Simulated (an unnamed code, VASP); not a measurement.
# One calculation of Si3N, two programs

```
Si N
1.0
     3.83334    0.00000    0.00000
     0.00000    5.42117    0.00000
     0.00000    0.00000   22.48776
Si N
6 2
Direct
  0.50000 0.00000 0.17787
  0.00000 0.25000 0.17787
  0.00000 0.50388 0.26087
  0.50000 0.74612 0.26087
  0.50000 0.00860 0.34186
  0.00000 0.24140 0.34186
  0.00000 0.00860 0.47972
  0.00000 0.00860 0.52863
```

Alike in both runs: task single point; functional PBE; dispersion D3(BJ); k mesh 7 × 5 × 1; occupations gaussian, width 0.05 eV; no spin polarisation.

```csv
,VASP,unnamed code
version,VASP 6.6.1,unnamed code
potentials or method,"VASP PAW PBE potentials, release 64 (Si, N_h)","scalar-relativistic, plane waves, PAW"
plane-wave cutoff (eV),1000,420
valence electrons in the cell,34,34
```

|  | VASP | unnamed code | unnamed code less VASP |
| --- | --- | --- | --- |
| gap on the k mesh at the Fermi level (eV) | none | none | - |
| rms of the force components (eV/Å) | 0.213 | 0.199 | -0.0140 |

Atom by atom the forces differ by 0.023 eV/Å (rms over components). A gap of «none» marks a metal or a gap that the smearing closes.

Time and hardware:

|  | VASP | unnamed code |
| --- | --- | --- |
| wall time | not given | 13 s |
| run on | 1 core | 1 thread |
| processor | Intel Xeon Platinum 8488C (Sapphire Rapids) | Arm Neoverse V2 |
| launch command | `mpirun -np 1 vasp_std > vasp.out` | `dft run input.yaml --threads 1 --pin off --max-ram 3072MiB --backend cpu --events-out ev --progress --plain --runs-dir out` |

Each time is that of a single run on a host shared with other jobs, which can slow it. A run may also have computed things that aren't shown. The unnamed code was a development build.
